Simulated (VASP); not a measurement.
# InGa3As2 (P4/mmm) in VASP: relaxation of cell and atoms with PBE

Aim: the relaxation of cell and atoms of InGa3As2 with PBE.

All numbers are computed with VASP 6.6.1; they aren't measurements. Logs are shortened: lines on timing, memory, paths and dates and some standing lists are left out, and cuts for length are marked.

## Step 1: The cell of the first run

It takes space group P4/mmm (No. 123, tetragonal). The conventional cell has a = 4.672 Å, b = 4.672 Å, c = 6.887 Å, α = 90.00°, β = 90.00°, γ = 90.00°. In (site symmetry 4/mmm) has 2 As at 1.90 Å within 2.5 Å. Within 3.1 Å of Ga (site symmetry mmm) lie 2 Ga at 2.34 Å and 4 As at 2.80 Å. Within 3.1 Å of Ga (site symmetry 4/mmm) lie 4 Ga at 2.34 Å. Within 2.5 Å of As (site symmetry 4mm) lie 1 In at 1.90 Å.

The cell was generated, and may not be a known phase.

## Step 2: Relaxation of cell and atoms, PBE

File INCAR:

```
SYSTEM = InGa3As2
PREC     = Accurate       ! precision mode
ENCUT    = 510            ! plane-wave cutoff, eV
EDIFF    = 1E-7           ! SCF threshold, eV
ISMEAR   = 0              ! smearing method
SIGMA    = 0.1            ! smearing width, eV
LREAL    = .FALSE.        ! projectors in reciprocal space
LASPH    = .TRUE.         ! aspherical terms in the spheres
NELM     = 120            ! most SCF steps
ALGO     = Normal         ! electronic algorithm
ISIF     = 3              ! what is computed and relaxed
LWAVE    = .FALSE.        ! write WAVECAR
LCHARG   = .FALSE.        ! write CHGCAR
GGA      = PE             ! functional
IBRION   = 2              ! ionic algorithm
NSW      = 90             ! ionic steps
EDIFFG   = -0.04          ! ionic threshold
GGA_COMPAT= .FALSE.      
NELMIN   = 4
```

File KPOINTS:

```
regular mesh
0
G
  4 4 4
  0 0 0
```

File POSCAR:

```
InGa3As2
1.0
    4.6718429500      0.0000000000      0.0000000000
    0.0000000000      4.6718429500      0.0000000000
    0.0000000000      0.0000000000      6.8874577500
In Ga As
1 3 2
Direct
    0.5000000000      0.5000000000      0.0000000000
    0.0000000000      0.5000000000      0.5000000000
    0.5000000000      0.0000000000      0.5000000000
    0.0000000000      0.0000000000      0.5000000000
    0.5000000000      0.5000000000      0.2751395400
    0.5000000000      0.5000000000      0.7248604600
```

Potentials or basis: VASP PAW PBE potentials, release 64 (In_d, Ga_d, As_d).

The run is started by

```bash
$ cat potpaw_PBE.64/In_d/POTCAR potpaw_PBE.64/Ga_d/POTCAR potpaw_PBE.64/As_d/POTCAR > POTCAR
$ mpirun -np 1 vasp_std > vasp.out
```

OUTCAR:

```text
SYSTEM = InGa3As2
   PREC = Accurate
   ENCUT = 510
   EDIFF = 1E-7
   ISMEAR = 0
   LREAL = .FALSE.
   LASPH = .TRUE.
   NELM = 120
   ISIF = 3
   GGA = PE
   IBRION = 2
   NSW = 90
   EDIFFG = -0.04
   NELMIN = 4

 ion  position               nearest neighbor table
   1  0.500  0.500  0.000-   5 1.90   6 1.90
   2  0.000  0.500  0.500-   4 2.34   4 2.34   6 2.80   5 2.80   5 2.80   6 2.80
   3  0.500  0.000  0.500-   4 2.34   4 2.34   6 2.80   5 2.80   6 2.80   5 2.80
   4  0.000  0.000  0.500-   2 2.34   3 2.34   2 2.34   3 2.34
   5  0.500  0.500  0.275-   1 1.90   2 2.80   3 2.80   3 2.80   2 2.80
   6  0.500  0.500  0.725-   1 1.90   2 2.80   3 2.80   3 2.80   2 2.80

  LATTYP: Found a simple tetragonal cell.
 ALAT       =     4.6718429500
 C/A-ratio  =     1.4742485618

  Lattice vectors:

 A1 = (   4.6718429500,   0.0000000000,   0.0000000000)
 A2 = (   0.0000000000,   4.6718429500,   0.0000000000)
 A3 = (   0.0000000000,   0.0000000000,   6.8874577500)

Analysis of symmetry for initial positions (statically):
=====================================================================
 Subroutine PRICEL returns:
 Original cell was already a primitive cell.

 Routine SETGRP: Setting up the symmetry group for a
 simple tetragonal supercell.

 Subroutine GETGRP returns: Found 16 space group operations
 (whereof 16 operations were pure point group operations)
 out of a pool of 16 trial point group operations.

The static configuration has the point symmetry D_4h.

Analysis of symmetry for dynamics (positions and initial velocities):
=====================================================================
 Subroutine PRICEL returns:
 Original cell was already a primitive cell.

 Routine SETGRP: Setting up the symmetry group for a
 simple tetragonal supercell.

 Subroutine GETGRP returns: Found 16 space group operations
 (whereof 16 operations were pure point group operations)
 out of a pool of 16 trial point group operations.

The dynamic configuration has the point symmetry D_4h.

 Subroutine INISYM returns: Found 16 space group operations
 (whereof 16 operations are pure point group operations),
 and found     1 'primitive' translations

----------------------------------------------------------------------------------------

                                     Primitive cell

  volume of cell :     150.3265

  direct lattice vectors                    reciprocal lattice vectors
     4.671842950  0.000000000  0.000000000     0.214048291  0.000000000  0.000000000
     0.000000000  4.671842950  0.000000000     0.000000000  0.214048291  0.000000000
     0.000000000  0.000000000  6.887457750     0.000000000  0.000000000  0.145191453

  length of vectors
     4.671842950  4.671842950  6.887457750     0.214048291  0.214048291  0.145191453

  position of ions in fractional coordinates (direct lattice)
     0.500000000  0.500000000  0.000000000
     0.000000000  0.500000000  0.500000000
     0.500000000  0.000000000  0.500000000
     0.000000000  0.000000000  0.500000000
     0.500000000  0.500000000  0.275139540
     0.500000000  0.500000000  0.724860460

  ion indices of the primitive-cell ions
   primitive index   ion index
                 1           1
                 2           2
                 3           3
                 4           4
                 5           5
                 6           6

----------------------------------------------------------------------------------------

 KPOINTS: regular mesh

Automatic generation of k-mesh.
 Grid dimensions read from file:
 generate k-points for:    4    4    4

 Generating k-lattice:

  Cartesian coordinates                     Fractional coordinates (reciprocal lattice)
     0.053512073  0.000000000  0.000000000     0.250000000  0.000000000  0.000000000
     0.000000000  0.053512073  0.000000000     0.000000000  0.250000000  0.000000000
     0.000000000  0.000000000  0.036297863     0.000000000  0.000000000  0.250000000

  Length of vectors
     0.053512073  0.053512073  0.036297863

  Shift w.r.t. Gamma in fractional coordinates (k-lattice)
     0.000000000  0.000000000  0.000000000

 Subroutine IBZKPT returns following result:
 ===========================================

 Found     18 irreducible k-points:

 Following reciprocal coordinates:
            Coordinates               Weight
  0.000000  0.000000  0.000000      1.000000
  0.250000  0.000000  0.000000      4.000000
  0.500000  0.000000  0.000000      2.000000
  0.250000  0.250000  0.000000      4.000000
  0.500000  0.250000  0.000000      4.000000
  0.500000  0.500000  0.000000      1.000000
[... 10 lines left out ...]
  0.500000  0.250000  0.500000      4.000000
  0.500000  0.500000  0.500000      1.000000
   k-points           NKPTS =     18   k-points in BZ     NKDIM =     18   number of bands    NBANDS=     49
   number of dos      NEDOS =    301   number of ions     NIONS =      6
   total plane-waves  NPLWV =  69984
   dimension x,y,z NGX =    36 NGY =   36 NGZ =   54
   dimension x,y,z NGXF=    72 NGYF=   72 NGZF=  108
   ions per type =               1   3   2
   NGX,Y,Z   is equivalent  to a cutoff of  12.81, 12.81, 13.03 a.u.
   NGXF,Y,Z  is equivalent  to a cutoff of  25.62, 25.62, 26.07 a.u.
 SYSTEM =  InGa3As2
   PREC   = accura    normal or accurate (medium, high low for compatibility)
   ISTART =      0    job   : 0-new  1-cont  2-samecut
   ICHARG =      2    charge: 1-file 2-atom 10-const
   ISPIN  =      1    spin polarized calculation?
   LNONCOLLINEAR =      F non collinear calculations
   LSORBIT =      F    spin-orbit coupling
   LASPH  =      T    aspherical Exc in radial PAW
   ENCUT  =  510.0 eV  37.48 Ry    6.12 a.u.   8.60  8.60 12.68*2*pi/ulx,y,z
   NELM   =    120;   NELMIN=  4; NELMDL= -5     # of ELM steps
   EDIFF  = 0.1E-06   stopping-criterion for ELM
   LREAL  =      F    real-space projection
   EDIFFG = -.4E-01   stopping-criterion for IOM
   NSW    =     90    number of steps for IOM
   IBRION =      2    ionic relax: 0-MD 1-quasi-New 2-CG
   NFREE  =      1    steps in history (QN), initial steepest desc. (CG)
   ISIF   =      3    stress and relaxation
   ISYM   =      2    0-nonsym 1-usesym 2-fastsym
   POTIM  = 0.5000    time-step for ionic-motion
   TEBEG  =    0.0;   TEEND  =   0.0 temperature during run
   PSTRESS=    0.0 pullay stress
   NELECT =      82.0000    total number of electrons
   NUPDOWN=      -1.0000    fix difference up-down
   EMIN   =  10.00;   EMAX   =-10.00  energy-range for DOS
   EFERMI =   0.00;   METHOD = LEGACY
   ISMEAR =     0;   SIGMA  =   0.10  broadening in eV -4-tet -1-fermi 0-gaus
   EFERMI_NEDOS =   21; number of points for ismear=-14 and -15
   IALGO  =     38    algorithm
   IMIX   =      4    mixing-type and parameters
     AMIX     =   0.40;   BMIX     =  1.00
     AMIX_MAG =   1.60;   BMIX_MAG =  1.00
  volume/ion in A,a.u.               =      25.05       169.08
  Fermi-wavevector in a.u.,A,eV,Ry     =   1.337625  2.527744 24.344089  1.789240
  Thomas-Fermi vector in A             =   2.466159
   LORBIT       =      0    0 simple, 1 ext, 2 COOP (PROOUT), +10 PAW based schemes
   GGA     = PE    functional components
   LHFCALC =     F    Hartree Fock is set to
   AEXX    =    0.0000 exact exchange contribution
   IVDW    =     0    specifies the selected vdW correction
   LEPSILON=     F    determine dielectric tensor
   LRPA    =     F    only Hartree local field effects (RPA)
 conjugate gradient relaxation of ions
 non-spin polarized calculation
 Gauss-broadening in eV      SIGMA  =   0.10
  energy-cutoff  :      510.00
  volume of cell :      150.33
 maximum number of plane-waves:      3958
 NGX is ok and might be reduce to    36

--------------------------------------- Ionic step        1  -------------------------------------------

 number of electron      81.9999995 magnetization

 Free energy of the ion-electron system (eV)
  ---------------------------------------------------
  ext. energy  EPLUGINS =         0.00000000
  ---------------------------------------------------
  free energy    TOTEN  =        -9.69234525 eV

  energy without entropy =       -9.68016515  energy(sigma->0) =       -9.68625520

------------------------ aborting loop because EDIFF is reached ----------------------------------------

  FORCE on cell =-STRESS in cart. coord.  units (eV):
  Direction    XX          YY          ZZ          XY          YZ          ZX
  --------------------------------------------------------------------------------------
  -------------------------------------------------------------------------------------
  Total        8.6131099      8.6131099     83.9179543      0.0000000     -0.0000000      0.0000000
  in kB       91.7984087     91.7984087    894.3964216      0.0000000     -0.0000000      0.0000000
  external PRESSURE =     359.3310797 kB  Pullay stress =       0.0000000 kB
[... 101 lines left out ...]
  FREE ENERGIE OF THE ION-ELECTRON SYSTEM (eV)
  ---------------------------------------------------
  free  energy   TOTEN  =       -16.8217411703 eV

  energy  without entropy=      -16.7986752917  energy(sigma->0) =      -16.81020823

[... ionic steps 4 to 9 ...]

--------------------------------------- Ionic step       10  -------------------------------------------

 number of electron      81.9999998 magnetization

------------------------ aborting loop because EDIFF is reached ----------------------------------------

  FORCE on cell =-STRESS in cart. coord.  units (eV):
  Direction    XX          YY          ZZ          XY          YZ          ZX
  --------------------------------------------------------------------------------------
  -------------------------------------------------------------------------------------
  Total       -0.0493352     -0.0493352      0.0014959      0.0000000      0.0000000      0.0000000
  in kB       -0.3667253     -0.3667253      0.0111192      0.0000000      0.0000000      0.0000000
  external PRESSURE =      -0.2407771 kB  Pullay stress =       0.0000000 kB
[... 65 lines left out ...]
  energy  without entropy=      -18.6769018148  energy(sigma->0) =      -18.68668564

--------------------------------------- Ionic step       12  -------------------------------------------

 number of electron      81.9999917 magnetization

 Free energy of the ion-electron system (eV)
  ---------------------------------------------------
  ext. energy  EPLUGINS =         0.00000000
  ---------------------------------------------------
  free energy    TOTEN  =       -18.69870554 eV

  energy without entropy =      -18.67953499  energy(sigma->0) =      -18.68912026

 E-fermi :   1.4780     XC(G=0):  -7.6406

 val. band max:        1.4570838154   @ k =   0.0000   0.0000   0.0000
 cond. band min:       1.4977106662   @ k =   0.5000   0.0000   0.0000
 fundamental gap:      0.0406268507
 Fermi energy:         1.4779515076

 k-point     1 :       0.0000    0.0000    0.0000
  band No.  band energies     occupation
      1     -33.9559      2.00000
      2     -33.8921      2.00000
      3     -33.8921      2.00000
      4     -33.8571      2.00000
      5     -33.8571      2.00000
      6     -33.8528      2.00000
[... 958 lines left out ...]
  FREE ENERGIE OF THE ION-ELECTRON SYSTEM (eV)
  ---------------------------------------------------
  free  energy   TOTEN  =       -18.6987055361 eV

  energy  without entropy=      -18.6795349925  energy(sigma->0) =      -18.68912026

 reached required accuracy - stopping structural energy minimisation
```

Wall time 20 min (1 thread of Intel Xeon Platinum 8375C at 2.90GHz (Ice Lake), shared host); peak memory 0.33 GiB.

Results:

```
Free energy                           : -18.6987 eV
Relaxed volume                        : 35.67 Å³/atom
Relaxed cell                          : a = 5.120 Å, b = 5.120 Å, c = 8.166 Å, α = 90.00°, β = 90.00°, γ = 90.00°
Space group after relaxing (to 0.1 Å) : P4/mmm (No. 123)
Energy gained by relaxing             : 1501.1 meV/atom
Ionic steps                           : 12
Pressure after relaxing               : -0.1 GPa
Largest force after relaxing          : 0.004 eV/Å
Band gap on the k mesh                : zero (bands 41 and 42 overlap by 1.33 eV)
```

Forces on the atoms (eV/Å):
```
In   0.000  0.000  0.000
Ga   0.000  0.000  0.000
Ga   0.000  0.000  0.000
Ga   0.000  0.000  0.000
As   0.000  0.000 -0.004
As   0.000  0.000  0.004
```

Stress tensor (GPa, compression positive):
```
-0.14  0.00  0.00
 0.00 -0.14  0.00
 0.00  0.00  0.00
```

The path:
```
step  energy change (eV)  largest force (eV/Å)  pressure (GPa)  volume (Å³)
   1              0.0000               19.8541           35.93       150.33
   2             -5.1979               10.9914            1.53       287.83
   3             -7.1294                5.1775            2.06       263.82
   4             -7.5009                3.7974            2.25       255.44
   5             -7.9249                2.1221            2.57       239.10
   6             -8.3755                0.6957            5.13       193.00
   7             -8.9359                0.0376           -0.67       221.34
   8             -8.9360                0.0462           -0.62       220.94
   9             -8.9823                0.2301           -0.30       217.70
  10             -8.9930                0.4061           -0.02       215.54
  11             -9.0041                0.1590           -0.07       214.65
  12             -9.0064                0.0039           -0.09       214.02
```

Final structure:
```cif
data_structure
_symmetry_space_group_name_H-M 'P 1'
_symmetry_Int_Tables_number 1
_cell_length_a 5.1196
_cell_length_b 5.1196
_cell_length_c 8.1656
_cell_angle_alpha 90.000
_cell_angle_beta 90.000
_cell_angle_gamma 90.000
_cell_volume 214.02
loop_
_atom_site_label
_atom_site_type_symbol
_atom_site_fract_x
_atom_site_fract_y
_atom_site_fract_z
_atom_site_occupancy
In1 In 0.50000 0.50000 0.00000 1
Ga1 Ga 0.00000 0.50000 0.50000 1
Ga2 Ga 0.50000 0.00000 0.50000 1
Ga3 Ga 0.00000 0.00000 0.50000 1
As1 As 0.50000 0.50000 0.34726 1
As2 As 0.50000 0.50000 0.65274 1
```

Caveat: the volume moved by over 15 % at a fixed basis, so the end points are rough; spin-orbit coupling is left out, which moves the levels of the heavy elements.

The gap in the log of VASP goes by the Fermi energy; the results here count the filled bands.